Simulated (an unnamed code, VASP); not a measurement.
Si2Sn5 in VASP and in the unnamed code

```xyz
7
Lattice="6.5049 0.0000 0.0000 -3.2525 5.6334 0.0000 0.0000 0.0000 5.6945" Properties=species:S:1:pos:R:3 pbc="T T T"
Si    0.0000    0.0000    2.8473
Si    0.0000    0.0000    0.0000
Sn    4.5613    0.0000    0.0000
Sn   -2.2806    3.9502    0.0000
Sn    0.9718    1.6832    0.0000
Sn    0.0000    3.7556    0.0000
Sn    3.2525    1.8778    0.0000
```

Alike in both runs: task relaxation of cell and atoms; functional PBE; k mesh 3 × 3 × 3; occupations gaussian, width 0.2 eV; no spin polarisation.

|  | VASP | unnamed code |
| --- | --- | --- |
| version | VASP 6.6.1 | unnamed code |
| potentials or method | VASP PAW PBE potentials, release 64 (Si, Sn_d) | scalar-relativistic, plane waves, PAW |
| plane-wave cutoff (eV) | 600 | 420 |
| valence electrons in the cell | 78 | 78 |

VASP gave:

| Property | Result |
| --- | --- |
| gap on the k mesh at the Fermi level, each at its own relaxed structure (eV) | none |
| relaxed volume (Å³/atom) | 39.15 |
| relaxed length of the cell vector where the two differ most in proportion (Å) | 4.328 |

Question: What did the unnamed code give for the same quantities?

Answer: gap on the k mesh at the Fermi level, each at its own relaxed structure (eV): none; relaxed volume (Å³/atom): 39.27; relaxed length of the cell vector where the two differ most in proportion (Å): 4.349.

A gap of «none» marks a metal or a gap that the smearing closes.

The k mesh is coarse, so the values compare programs but aren't converged. Noted on VASP's run: the volume moved by over 15 %.

Time and hardware:

|  | VASP | unnamed code |
| --- | --- | --- |
| wall time | not given | 104 s |
| run on | 1 core | 1 thread |
| processor | Intel Xeon Platinum 8488C (Sapphire Rapids) | Intel Xeon Platinum 8259CL (Skylake/Cascade Lake) |
| launch command | `mpirun -np 1 vasp_std > vasp.out` | `dft run input.yaml --threads 1 --pin off --max-ram 2560MiB --backend cpu --events-out ev --progress --plain --runs-dir out` |

Each time is that of a single run on a host shared with other jobs, which can slow it. The unnamed code's time covers its whole relaxation, of 16 steps. The unnamed code was a development build.
